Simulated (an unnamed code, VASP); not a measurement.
Two plane-wave programs on RbBr

File INCAR:

```
PREC = Accurate ; ENCUT = 500
EDIFF = 1E-6 ; ISMEAR = 0
SIGMA = 0.01 ; LREAL = False
LASPH = True ; NELM = 120
ALGO = Normal ; ISIF = 2
LWAVE = False ; LCHARG = True
GGA = PE ; LELF = True
LVHAR = True ; NBANDS = 15
GGA_COMPAT = False
```

The input KPOINTS:

```
regular mesh
0
Gamma
  4 4 4
```

The input POSCAR:

```
RbBr
1.0
    0.0000000000      3.4608260907      3.4608260907
    3.4608260907      0.0000000000      3.4608260907
    3.4608260907      3.4608260907      0.0000000000
Rb Br
1 1
Direct
    0.0000000000      0.0000000000      0.0000000000
    0.5000000000      0.5000000000      0.5000000000
```

Input for the unnamed code:

```yaml
crystal:
  lattice:
    - [0.0, 3.4608260907, 3.4608260907]
    - [3.4608260907, 0.0, 3.4608260907]
    - [3.4608260907, 3.4608260907, 0.0]
  atoms:
    - { symbol: Rb, position: [0.0, 0.0, 0.0] }
    - { symbol: Br, position: [0.5, 0.5, 0.5] }
kpoints:
  mp_grid: { grid: [4, 4, 4] }
hamiltonian:
  xc: pbe
scf:
  occupations: { method: fixed }
  n_extra_bands: 4
  convergence: { dr2_threshold: 1.0e-12 }
  max_iter: 85
output:
  forces: true
  stress: true
  eigenvalues: true
```

Alike in both runs: task single point; functional PBE; k mesh 4 × 4 × 4; no spin polarisation.

```csv
,VASP,unnamed code
version,VASP 6.6.1,unnamed code
potentials or method,"VASP PAW PBE potentials, release 64 (Rb_sv, Br)",plane waves
plane-wave cutoff (eV),500,420
occupations,"gaussian, width 0.01 eV",fixed
valence electrons in the cell,16,16
```

```tsv
	VASP	unnamed code	unnamed code less VASP
gap on the k mesh at the Fermi level (eV)	4.29	4.29	+0.002
pressure (GPa)	0.6	0.5	-0.02
```

How long it took:

- unnamed code: 1.8 s of wall time on 4 threads (processor not recorded), started by `dft run input.yaml --threads 4 --pin off --max-ram 3686MiB --backend cpu --events-out ev --progress --plain --runs-dir out`.

Each run was timed once on a host shared with other jobs, which can slow it. A time includes anything else that the run computed. The unnamed code was a development build.
